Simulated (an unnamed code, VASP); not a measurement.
## One calculation of BN, two programs

```
B N
1.0
     2.54395    0.05877    0.00000
    -1.22108    2.17374    0.00000
     0.00000    0.00000    4.20782
B N
2 2
Direct
  0.33440 0.66693 0.00028
  0.66560 0.33307 0.50028
  0.33018 0.66714 0.37472
  0.66982 0.33286 0.87472
```

Change from the starting cell: shear_xy strain +4.6%.

Alike in both runs: task single point; functional HSE06; k mesh 9 × 9 × 4; no spin polarisation.

```csv
,VASP,unnamed code
version,VASP 6.6.1,unnamed code
potentials or method,"VASP PAW PBE potentials, release 64 (B, N)","plane waves, PAW"
plane-wave cutoff (eV),520,420
occupations,"gaussian, width 0.01 eV",fixed
valence electrons in the cell,16,16
```

```tsv
	VASP	unnamed code	unnamed code less VASP
gap on the k mesh at the Fermi level (eV)	6.34	6.36	+0.017
pressure (GPa)	-3.4	-3.9	-0.50
traceless stress, the component that is largest in VASP (GPa)	-19.54	-19.44	+0.095
rms of the force components (eV/Å)	0.015	0.012	-0.0030
```

Atom by atom the forces differ by 0.005 eV/Å (rms over components). The unnamed code's warnings: stress exchange threshold loose, stress scf threshold loose.
